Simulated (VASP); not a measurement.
Set up this calculation in VASP 6.6.1, as the native input.

- Task: single point
- Functional: HSE06
- Potentials or basis: VASP PAW PBE potentials, release 64 (Ca_sv, Se)
- Cutoff: 520 eV
- k mesh: 6 × 6 × 6
- Occupations: gaussian, width 0.01 eV
- Spin: no spin polarisation
- Dipole correction: no
- Grid for exact exchange (PRECFOCK): Normal
- Further INCAR settings: ALGO = Normal; EDIFF = 1e-07; NBANDS = 15
- Share of exact exchange: 0.25
- Screening parameter: 0.2079 1/Å

Crystal: CaSe.

```
Ca Se
1.0
    -0.03858    2.96754    2.96754
     2.96754   -0.03858    2.96754
     2.92896    2.92896    0.00000
Ca Se
1 1
Direct
  0.00000 0.00000 0.00000
  0.50000 0.50000 0.50000
```

This cell differs from its parent crystal: shear xy strain -2.6%.

One way to write it, as run:

POSCAR

```
CaSe
1.0
   -0.0385779565      2.9675351117      2.9675351117
    2.9675351117     -0.0385779565      2.9675351117
    2.9289571552      2.9289571552      0.0000000000
Ca Se
1 1
Direct
    0.0000000000      0.0000000000      0.0000000000
    0.5000000000      0.5000000000      0.5000000000
```

INCAR.step1

```
PREC     = Accurate       # precision mode
ENCUT    = 520            # plane-wave cutoff, eV
EDIFF    = 1E-5           # SCF threshold, eV
ISMEAR   = 0              # smearing method
SIGMA    = 0.01           # smearing width, eV
LREAL    = F              # projectors in reciprocal space
LASPH    = T              # aspherical terms in the spheres
NELM     = 80             # most SCF steps
ALGO     = Normal         # electronic algorithm
ISIF     = 2              # what is computed and relaxed
LWAVE    = T              # write WAVECAR
NBANDS   = 15             # bands
GGA      = PE             # functional
KPAR     = 2
```

INCAR.step2

```
PREC     = Accurate       # precision mode
ENCUT    = 520            # plane-wave cutoff, eV
EDIFF    = 1E-7           # SCF threshold, eV
ISMEAR   = 0              # smearing method
SIGMA    = 0.01           # smearing width, eV
LREAL    = F              # projectors in reciprocal space
LASPH    = T              # aspherical terms in the spheres
NELM     = 80             # most SCF steps
ALGO     = Normal         # electronic algorithm
ISIF     = 2              # what is computed and relaxed
LWAVE    = F              # write WAVECAR
LCHARG   = T              # write CHGCAR
GGA      = PE             # functional
LHFCALC  = T              # exact exchange
HFSCREEN = 0.2079         # screening, 1/A
PRECFOCK = Normal       
LVHAR    = T            
NBANDS   = 15             # bands
ISTART   = 1            
KPAR     = 2
```

KPOINTS

```
Automatic mesh
0
Gamma
  6 6 6
```

Potentials or basis: VASP PAW PBE potentials, release 64 (Ca_sv, Se).

The run is started by

```sh
$ cat potpaw_PBE.64/Ca_sv/POTCAR potpaw_PBE.64/Se/POTCAR > POTCAR
$ cp INCAR.step1 INCAR
$ mpirun -np 2 vasp_std > vasp.out
$ cp INCAR.step2 INCAR
$ mpirun -np 2 vasp_std > vasp.out
```

It gave:

```
Pressure               : 0.2 GPa
Band gap on the k mesh : 2.92 eV (least direct gap 3.92 eV)
```

Caveat: the cell differs from its parent crystal (shear xy strain -2.6%); the PAW data sets were made with another functional, which shifts forces and pressure a little.

It took 99 min on 2 MPI ranks on Intel(R) Xeon(R) Platinum 8259CL CPU @ 2.50GHz (Skylake/Cascade Lake), on a shared host, peak memory 0.32 GiB a rank.
